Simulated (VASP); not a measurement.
Here is a VASP 6.6.1 calculation.

Contents of INCAR:

```
SYSTEM = CoNiO2
PREC     = Accurate       ! precision mode
ENCUT    = 700            ! plane-wave cutoff, eV
EDIFF    = 1E-6           ! SCF threshold, eV
ISMEAR   = -1             ! smearing method
SIGMA    = 0.05           ! smearing width, eV
LREAL    = .FALSE.        ! projectors in reciprocal space
LASPH    = .TRUE.         ! aspherical terms in the spheres
NELM     = 200            ! most SCF steps
ALGO     = Normal         ! electronic algorithm
ISIF     = 2              ! what is computed and relaxed
LWAVE    = .FALSE.        ! write WAVECAR
LCHARG   = .FALSE.        ! write CHGCAR
ISPIN    = 2              ! spin polarisation
MAGMOM   = 0.733333 1.46667 0 0 ! initial moments
LORBIT   = 11             ! projections on sites
NUPDOWN  = 2.2            ! fixed moment
LMAXMIX  = 4              ! l up to which the mixer works
GGA      = PS             ! functional
NBANDS   = 36             ! bands
GGA_COMPAT= .FALSE.
```

Contents of KPOINTS:

```
regular mesh
0
G
  7 7 5
  0 0 0
```

File POSCAR:

```
CoNiO2
1.0
    3.0143330000      0.0000000000      0.0000000000
    0.0000000000      3.0143330000      0.0000000000
    0.0000000000      0.0000000000      4.2222850000
Ni Co O
1 1 2
Direct
    0.0000000000      0.0000000000      0.0000000000
    0.5000000000      0.5000000000      0.5000000000
    0.0000000000      0.0000000000      0.5000000000
    0.5000000000      0.5000000000      0.0000000000
```

Potentials or basis: VASP PAW PBE potentials, release 64 (Ni_sv_GW, Co_sv, O).

Command:

```bash
$ cat potpaw_PBE.64/Ni_sv_GW/POTCAR potpaw_PBE.64/Co_sv/POTCAR potpaw_PBE.64/O/POTCAR > POTCAR
$ mpirun -np 1 vasp_std > vasp.out
```

Problem. Predict the pressure.

Solution. -15.5 GPa.

Stress tensor (GPa, compression positive):
```
-16.20   0.00   0.00
  0.00 -16.20   0.00
  0.00   0.00 -14.05
```

Caveat: the cell stands under tension; the PAW data sets were made with another functional, which shifts forces and pressure a little; the total moment is fixed, so each spin has its own Fermi level and the state may be an excited one.

The PBEsol single point behind this (4 atoms in its input) took 5.4 min of wall time on one MPI rank of Intel Xeon Platinum 8259CL (Skylake/Cascade Lake). The host was shared with other jobs, which can slow a run.
